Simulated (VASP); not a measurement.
# Zn (R-3m) in VASP: relaxation of cell and atoms with PBEsol

Aim: the relaxation of cell and atoms of Zn with PBEsol.

Program: VASP 6.6.1. These are calculated values, not measurements. Logs are shortened: lines on timing, memory, paths and dates and some standing lists are left out, and cuts for length are marked.

## (1) The cell of the first run

The structure is trigonal, space group R-3m (No. 166). Conventional cell: a = 2.772 Å, b = 2.772 Å, c = 6.393 Å, α = 90.00°, β = 90.00°, γ = 120.00°. Zn (site symmetry -3m) has 12 Zn at 2.66 to 2.77 Å within 3.5 Å.

## (2) Relaxation of cell and atoms, PBEsol

The input, INCAR:

```
SYSTEM = Zn
ALGO = Fast ; EDIFF = 1E-6
EDIFFG = -0.015 ; ENCUT = 600
GGA = PS ; IBRION = 2
ISIF = 3 ; ISMEAR = 0
LASPH = .TRUE. ; LCHARG = .FALSE.
LREAL = .FALSE. ; LWAVE = .FALSE.
NELM = 80 ; NSW = 80
PREC = Accurate ; SIGMA = 0.1
```

The input, KPOINTS:

```
k-points
0
G
  14 12 14
  0 0 0
```

The input, POSCAR:

```
Zn
1.0
    1.3858672854     -2.4003925509      0.0000000000
   -2.7717345708     -1.6002617006      2.1308688893
   -1.3858672854      0.8001308503     -4.2617377786
Zn
3
Direct
    0.3333333333      0.3333333333      0.6666666667
    0.6666666667      0.6666666667      0.3333333333
    0.0000000000      0.0000000000      0.0000000000
```

Potentials or basis: VASP PAW PBE potentials, release 64 (Zn).

Command:

```console
$ cat potpaw_PBE.64/Zn/POTCAR > POTCAR
$ mpirun -np 1 vasp_std > vasp.out
```

OUTCAR:

```text
SYSTEM = Zn
   EDIFF = 1E-6
   EDIFFG = -0.015
   ENCUT = 600
   GGA = PS
   IBRION = 2
   ISIF = 3
   ISMEAR = 0
   LASPH = .TRUE.
   LREAL = .FALSE.
   NELM = 80
   NSW = 80
   PREC = Accurate

 ion  position               nearest neighbor table
   1  0.333  0.333  0.667-   3 2.66   2 2.66   3 2.66   3 2.66   2 2.66   2 2.66   2 2.77   3 2.77
                             2 2.77   3 2.77
   2  0.667  0.667  0.333-   3 2.66   1 2.66   3 2.66   3 2.66   1 2.66   1 2.66   1 2.77   3 2.77
                             1 2.77   3 2.77
   3  0.000  0.000  0.000-   1 2.66   2 2.66   2 2.66   1 2.66   2 2.66   1 2.66   1 2.77   2 2.77
                             2 2.77   1 2.77

  LATTYP: Found a base centered monoclinic cell.
 ALAT       =     8.6723971937
 B/A-ratio  =     0.3196042004
 C/A-ratio  =     0.4433595989
 COS(beta)  =    -0.3910817917

  Lattice vectors:

 A1 = (  -1.3858672854,   0.8001308503,  -4.2617377786)
 A2 = (  -0.0000000000,  -1.6002617006,  -4.2617377786)
 A3 = (  -2.7717345708,  -1.6002617006,   2.1308688893)

Analysis of symmetry for initial positions (statically):
=====================================================================
 Subroutine PRICEL returns following result:

  LATTYP: Found a trigonal (rhomboedric) cell.
 ALAT       =     2.6648526665
 COS(alpha) =     0.4590876767

  Lattice vectors:

 A1 = (  -1.3858672854,  -0.8001308501,  -2.1308688895)
 A2 = (   0.0000000000,   1.6002617004,  -2.1308688891)
 A3 = (   1.3858672854,  -0.8001308500,  -2.1308688897)

   3 primitive cells build up your supercell.

 Routine SETGRP: Setting up the symmetry group for a
 base centered monoclinic supercell.

 Subroutine GETGRP returns: Found  4 space group operations
 (whereof  4 operations were pure point group operations)
 out of a pool of  4 trial point group operations.

The static configuration has the point symmetry C_2h.

Analysis of symmetry for dynamics (positions and initial velocities):
=====================================================================
 Subroutine PRICEL returns following result:

  LATTYP: Found a trigonal (rhomboedric) cell.
 ALAT       =     2.6648526665
 COS(alpha) =     0.4590876767

  Lattice vectors:

[... 130 lines left out ...]
     AMIX     =   0.40;   BMIX     =  1.00
     AMIX_MAG =   1.60;   BMIX_MAG =  1.00
  volume/ion in A,a.u.               =      14.18        95.67
  Fermi-wavevector in a.u.,A,eV,Ry     =   1.548597  2.926424 32.628841  2.398152
  Thomas-Fermi vector in A             =   2.653524
   LORBIT       =      0    0 simple, 1 ext, 2 COOP (PROOUT), +10 PAW based schemes
   GGA     = PS    functional components
   LHFCALC =     F    Hartree Fock is set to
   AEXX    =    0.0000 exact exchange contribution
   IVDW    =     0    specifies the selected vdW correction
   LEPSILON=     F    determine dielectric tensor
   LRPA    =     F    only Hartree local field effects (RPA)
 conjugate gradient relaxation of ions
 non-spin polarized calculation
 RMM-DIIS sequential band-by-band and
 Gauss-broadening in eV      SIGMA  =   0.10
  energy-cutoff  :      600.00
  volume of cell :       42.53
 maximum number of plane-waves:      1445
 NGX is ok and might be reduce to    24

--------------------------------------- Ionic step        1  -------------------------------------------

 number of electron      36.0000020 magnetization

 Free energy of the ion-electron system (eV)
  ---------------------------------------------------
  ext. energy  EPLUGINS =         0.00000000
  ---------------------------------------------------
  free energy    TOTEN  =        -4.67796509 eV

  energy without entropy =       -4.67293304  energy(sigma->0) =       -4.67544906

------------------------ aborting loop because EDIFF is reached ----------------------------------------

  FORCE on cell =-STRESS in cart. coord.  units (eV):
  Direction    XX          YY          ZZ          XY          YZ          ZX
  --------------------------------------------------------------------------------------
  -------------------------------------------------------------------------------------
  Total       -0.0725861     -0.0762356      0.1991605      0.0031605     -0.0024786     -0.0042931
  in kB       -2.7343391     -2.8718151      7.5024284      0.1190577     -0.0933702     -0.1617205
  external PRESSURE =       0.6320914 kB  Pullay stress =       0.0000000 kB
[... 92 lines left out ...]
  FREE ENERGIE OF THE ION-ELECTRON SYSTEM (eV)
  ---------------------------------------------------
  free  energy   TOTEN  =        -4.6798629285 eV

  energy  without entropy=       -4.6747872733  energy(sigma->0) =       -4.67732510

[... ionic steps 4 to 11 ...]

--------------------------------------- Ionic step       12  -------------------------------------------

 number of electron      35.9999986 magnetization

------------------------ aborting loop because EDIFF is reached ----------------------------------------
[... 69 lines left out ...]
--------------------------------------- Ionic step       14  -------------------------------------------

 number of electron      35.9999986 magnetization

 Free energy of the ion-electron system (eV)
  ---------------------------------------------------
  ext. energy  EPLUGINS =         0.00000000
  ---------------------------------------------------
  free energy    TOTEN  =        -4.68173426 eV

  energy without entropy =       -4.67717462  energy(sigma->0) =       -4.67945444

 E-fermi :   3.3869     XC(G=0): -12.0715

 val. band max:        3.3818613351   @ k =   0.5000  -0.3333   0.0714
 cond. band min:       3.3890266726   @ k =   0.5000   0.3333   0.0714
 fundamental gap:      0.0071653375
 Fermi energy:         3.3868522580

 k-point     1 :       0.0000    0.0000    0.0000
  band No.  band energies     occupation
      1      -7.5174      2.00000
      2      -4.8171      2.00000
      3      -4.8171      2.00000
      4      -4.5553      2.00000
      5      -4.5553      2.00000
      6      -4.3892      2.00000
[... 589 lines left out ...]
     21       9.2016      0.00000
     22      11.1302      0.00000

 [... further k-points ...]

------------------------ aborting loop because EDIFF is reached ----------------------------------------

  FORCE on cell =-STRESS in cart. coord.  units (eV):
  Direction    XX          YY          ZZ          XY          YZ          ZX
  --------------------------------------------------------------------------------------
  -------------------------------------------------------------------------------------
  Total       -0.0427096      0.0010214     -0.0331986     -0.0378722     -0.0121167     -0.0209866
  in kB       -1.6047419      0.0383768     -1.2473802     -1.4229825     -0.4552627     -0.7885378
  external PRESSURE =      -0.9379151 kB  Pullay stress =       0.0000000 kB
[... 18 lines left out ...]
  FREE ENERGIE OF THE ION-ELECTRON SYSTEM (eV)
  ---------------------------------------------------
  free  energy   TOTEN  =        -4.6817342553 eV

  energy  without entropy=       -4.6771746242  energy(sigma->0) =       -4.67945444

 reached required accuracy - stopping structural energy minimisation
```

CONTCAR:

```text
Zn
   1.00000000000000
     1.3625819999454962   -2.3600612534220535    0.0000000000000708
    -2.7281560571305463   -1.5751016340007584    2.2161833035661775
    -1.3556182447044520    0.7907076104370686   -4.4192843773199151
  Zn
     3
Direct
     0.3333333332999970    0.3333333332999970    0.6666666667000030
     0.6666666667000030    0.6666666667000030    0.3333333332999970
     0.0000000000000000    0.0000000000000000    0.0000000000000000

  0.00000000E+00  0.00000000E+00  0.00000000E+00
  0.00000000E+00  0.00000000E+00  0.00000000E+00
  0.00000000E+00  0.00000000E+00  0.00000000E+00
```

It took 2 h on 1 thread of Oxide Virtual Turin-like, shared host; peak memory 0.61 GiB.

Results:

- Free energy: -4.6817 eV
- Relaxed volume: 14.21 Å³/atom
- Relaxed cell: a = 2.725 Å, b = 3.852 Å, c = 4.690 Å, α = 113.98°, β = 106.89°, γ = 90.00°
- Space group after relaxing (to 0.1 Å): Fm-3m (No. 225)
- Energy gained by relaxing: 1.3 meV/atom
- Ionic steps: 14
- Pressure after relaxing: -0.1 GPa
- Band gap on the k mesh: zero (bands 18 and 19 overlap by 3.28 eV)

The path:
```tsv
step	energy change (eV)	largest force (eV/Å)	pressure (GPa)	volume (Å³)
1	0.0000	0.0000	0.06	42.53
2	-0.0008	0.0000	0.27	42.57
3	-0.0019	0.0000	0.31	42.67
4	-0.0020	0.0000	-0.09	42.69
5	-0.0025	0.0000	0.03	42.75
6	-0.0032	0.0000	-0.11	42.86
7	-0.0014	0.0000	-0.84	43.06
8	-0.0032	0.0000	-0.51	42.92
9	-0.0033	0.0000	-0.36	42.89
10	-0.0033	0.0000	0.67	42.40
11	-0.0038	0.0000	0.29	42.61
12	-0.0037	0.0000	-0.10	42.71
13	-0.0038	0.0000	-0.19	42.67
14	-0.0038	0.0000	-0.09	42.64
```

Final structure:
```
Zn
1.0
     1.36258   -2.36006    0.00000
    -2.72816   -1.57510    2.21618
    -1.35562    0.79071   -4.41928
Zn
3
Direct
  0.33333 0.33333 0.66667
  0.66667 0.66667 0.33333
  0.00000 0.00000 0.00000
```

Caveat: the PAW data sets were made with another functional, which shifts forces and pressure a little.
